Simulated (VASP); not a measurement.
# Zr18H3NO36: single point with PBE+D3(BJ)

The system is Zr18H3NO36, a slab with vacuum.

```
CELL_PARAMETERS angstrom
10.79752 0.00000 0.00000
5.39876 9.35093 0.00000
0.00000 0.00000 19.90807
ATOMIC_POSITIONS crystal
Zr 0.88889 0.22222 0.16248
Zr 0.22222 0.22222 0.16248
Zr 0.55556 0.22222 0.16248
Zr 0.88889 0.55556 0.16248
Zr 0.22222 0.55556 0.16248
Zr 0.55556 0.55556 0.16248
Zr 0.88889 0.88889 0.16248
Zr 0.22222 0.88889 0.16248
Zr 0.55556 0.88889 0.16248
Zr 0.00014 0.99906 0.30524
Zr 0.33336 0.99998 0.30521
Zr 0.66747 0.99907 0.30524
Zr 0.00024 0.33409 0.30523
Zr 0.33233 0.33410 0.30522
Zr 0.66667 0.33335 0.30983
Zr 0.99999 0.66667 0.30468
Zr 0.33232 0.66689 0.30523
Zr 0.66747 0.66687 0.30523
O 0.11145 0.44376 0.34550
O 0.43307 0.45011 0.34554
O 0.78346 0.45009 0.34555
O 0.11144 0.77816 0.34549
O 0.44446 0.77773 0.34533
O 0.77707 0.77815 0.34549
O 0.11106 0.11114 0.34534
O 0.44445 0.11114 0.34534
O 0.78341 0.09988 0.34560
O 0.00000 0.00000 0.19938
O 0.33333 0.00000 0.19938
O 0.66667 0.00000 0.19938
O 0.00000 0.33333 0.19938
O 0.33333 0.33333 0.19938
O 0.66667 0.33333 0.19938
O 0.00000 0.66667 0.19938
O 0.33333 0.66667 0.19938
O 0.66667 0.66667 0.19938
O 0.88575 0.22383 0.26978
O 0.22240 0.22186 0.26778
O 0.55709 0.22382 0.26979
O 0.89019 0.55685 0.26716
O 0.21962 0.55685 0.26716
O 0.55710 0.55245 0.26979
O 0.89018 0.88629 0.26716
O 0.22237 0.88908 0.26778
O 0.55522 0.88908 0.26779
O 0.77778 0.77778 0.12558
O 0.11111 0.77778 0.12558
O 0.44444 0.77778 0.12558
O 0.77778 0.11111 0.12558
O 0.11111 0.11111 0.12558
O 0.44444 0.11111 0.12558
O 0.77778 0.44444 0.12558
O 0.11111 0.44444 0.12558
O 0.44444 0.44444 0.12558
N 0.66647 0.33346 0.43184
H 0.56355 0.38453 0.44895
H 0.71762 0.38517 0.44906
H 0.71820 0.23067 0.44904
```

```json
{
  "Program": "VASP 6.6.1",
  "Task": "single point",
  "Functional": "PBE",
  "Dispersion": "D3(BJ)",
  "Potentials or basis": "VASP PAW PBE potentials, release 64 (Zr_sv, O, N, H)",
  "Cutoff": "520 eV",
  "k mesh": "1 × 1 × 1",
  "Occupations": "gaussian, width 0.03 eV",
  "Spin": "no spin polarisation"
}
```

```
Largest force              : 0.711 eV/Å
Band gap on the k mesh     : 3.86 eV
Dispersion energy per atom : -0.163 eV
```

Forces in eV/Å, atoms in the order of the input:
```
Zr  -0.412  0.239  0.526
Zr   0.000 -0.017  0.212
Zr   0.412  0.239  0.527
Zr   0.055  0.032  0.119
Zr  -0.055  0.032  0.120
Zr   0.000 -0.476  0.528
Zr   0.000 -0.064  0.117
Zr   0.014  0.009  0.215
Zr  -0.015  0.008  0.215
Zr   0.010 -0.002  0.034
Zr  -0.001 -0.002  0.037
Zr  -0.010 -0.004  0.034
Zr  -0.002  0.001  0.037
Zr   0.002  0.001  0.040
Zr  -0.001  0.006  0.044
Zr   0.000 -0.003  0.045
Zr   0.000  0.000  0.037
Zr  -0.003  0.002  0.037
O   -0.002 -0.001  0.007
O    0.005  0.001  0.010
O    0.005  0.002  0.010
O   -0.002 -0.004  0.011
O    0.003 -0.002  0.008
O   -0.001 -0.002  0.009
O    0.000  0.003  0.013
O    0.004 -0.001  0.010
O    0.004 -0.007  0.000
O    0.009  0.140  0.308
O    0.005 -0.001  0.206
O   -0.014  0.141  0.306
O   -0.111 -0.075  0.303
O    0.113 -0.079  0.303
O   -0.003  0.004  0.001
O   -0.003 -0.003 -0.051
O    0.127 -0.063  0.303
O   -0.125 -0.059  0.304
O   -0.001 -0.006  0.000
O    0.000  0.001  0.008
O   -0.001 -0.006  0.003
O    0.000  0.003  0.011
O    0.000  0.003  0.007
O    0.000 -0.001  0.002
O   -0.005  0.011  0.014
O    0.003 -0.003  0.004
O   -0.001  0.001  0.009
O   -0.033  0.018 -0.539
O    0.031  0.014 -0.538
O    0.002  0.021 -0.554
O   -0.004 -0.061 -0.589
O    0.023 -0.009 -0.552
O   -0.019 -0.013 -0.555
O    0.054  0.034 -0.591
O   -0.002 -0.035 -0.540
O   -0.053  0.032 -0.592
N    0.011  0.018  0.068
H    0.001  0.005 -0.021
H   -0.008  0.005 -0.025
H   -0.004 -0.028 -0.017
```

Levels at points of the mesh, in eV from the valence-band top:
```
           k point  band 216  band 217  band 218  band 219  band 220  band 221  band 222  band 223  band 224  band 225
(0.00, 0.00, 0.00)     -0.04     -0.03     -0.03      0.00      0.00      3.86      3.86      4.06      4.06      4.16
```

Wall time 19 min on 1 thread of Intel(R) Xeon(R) Platinum 8488C (Sapphire Rapids), with other jobs on the host, peak memory 1.6 GiB.

Caveat: the k points lie up to 0.67 Å⁻¹ apart.
